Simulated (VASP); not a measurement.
Here is a VASP 6.6.1 calculation.

INCAR

```
  PREC = Accurate
  ENCUT = 600
  EDIFF = 1E-7
  ISMEAR = -1
  SIGMA = 0.02
  LREAL = F
  LASPH = T
  NELM = 120
  ALGO = Normal
  ISIF = 3
  LWAVE = F
  LCHARG = F
  GGA = PE
  IBRION = 2
  NSW = 80
  EDIFFG = -0.005
  GGA_COMPAT = F
  NELMIN = 4
```

The input KPOINTS:

```
Automatic mesh
0
Gamma
  6 6 8
```

File POSCAR:

```
ZnF2
1.0
    3.9398459300      0.0000000000      0.0000000000
    0.0000000000      3.9398459300      0.0000000000
    0.0000000000      0.0000000000      2.6002983138
Zn F
2 4
Direct
    0.0000000000      0.0000000000      0.0000000000
    0.5000000000      0.5000000000      0.5000000000
    0.3050000000      0.3050000000      0.0000000000
    0.1950000000      0.8050000000      0.5000000000
    0.8050000000      0.1950000000      0.5000000000
    0.6950000000      0.6950000000      0.0000000000
```

Potentials or basis: VASP PAW PBE potentials, release 64 (Zn, F).

The run is started by

```console
$ cat potpaw_PBE.64/Zn/POTCAR potpaw_PBE.64/F/POTCAR > POTCAR
$ mpirun -np 1 vasp_std > vasp.out
```

Task: Predict the space group after relaxing (to 0.1 Å).

Result: P4_2/mnm (No. 136).

Task: Estimate the band gap on the k mesh.

Result: 3.49 eV.

Task: Predict the relaxed volume.

Result: 11.54 Å³/atom.

Final structure:
```
Zn F
1.0
     4.69916    0.00000    0.00000
     0.00000    4.69916    0.00000
     0.00000    0.00000    3.13634
Zn F
2 4
Direct
  0.00000 0.00000 0.00000
  0.50000 0.50000 0.50000
  0.30266 0.30266 0.00000
  0.19734 0.80266 0.50000
  0.80266 0.19734 0.50000
  0.69734 0.69734 0.00000
```

Caveat: the volume moved by over 15 % at a fixed basis, so the end points are rough; the structure was generated, so it needn't be the stable form of ZnF2. A k mesh can miss the band edges.

Timing: the PBE cell relaxation behind this (6 atoms in its input) took 17 min of wall time on one MPI rank of virtual AMD Turin. The host was shared, so the time is rough.
